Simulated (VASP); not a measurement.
Write the native input for VASP 6.6.1 that does the following.

```
Task                   : single point
Functional             : PBE
Potentials or basis    : VASP PAW PBE potentials, release 64 (Ti_sv, O)
Cutoff                 : 520 eV
k mesh                 : 8 × 8 × 8
Occupations            : gaussian, width 0.01 eV
Spin                   : no spin polarisation
Dipole correction      : no
Further INCAR settings : ALGO = Normal; EDIFF = 1e-06; NBANDS = 33
```

The structure of TiO2 lies in POSCAR:

```
TiO2
1.0
   -1.9169989080      1.9169989080      4.8199032318
    1.9169989080     -1.9169989080      4.8199032318
    1.9169989080      1.9169989080     -4.8199032318
Ti O
2 4
Direct
    0.0000000000      0.0000000000      0.0000000000
    0.7500000000      0.2500000000      0.5000000000
    0.2081000000      0.2081000000      0.0000000000
    0.9581000000      0.4581000000      0.5000000000
    0.5419000000      0.0419000000      0.5000000000
    0.7919000000      0.7919000000      0.0000000000
```

The input as run:

INCAR

```
PREC = Accurate ; ENCUT = 520
EDIFF = 1E-6 ; ISMEAR = 0
SIGMA = 0.01 ; LREAL = False
LASPH = True ; NELM = 100
ALGO = Normal ; ISIF = 2
LWAVE = False ; LCHARG = False
GGA = PE ; NBANDS = 33
```

KPOINTS

```
Automatic mesh
0
Gamma
  8 8 8
```

Potentials or basis: VASP PAW PBE potentials, release 64 (Ti_sv, O).

The run is started by

```bash
$ cat potpaw_PBE.64/Ti_sv/POTCAR potpaw_PBE.64/O/POTCAR > POTCAR
$ mpirun -np 1 vasp_std > vasp.out
```

It gave:

| Quantity | Value |
| --- | --- |
| Pressure | -2.5 GPa |
| Largest force | 0.101 eV/Å |
| Band gap on the k mesh | 2.05 eV (least direct gap 2.35 eV) |

Wall time 5.8 min on 1 thread of Intel(R) Xeon(R) 6975P-C (Granite Rapids) (shared host), peak memory 0.31 GiB.
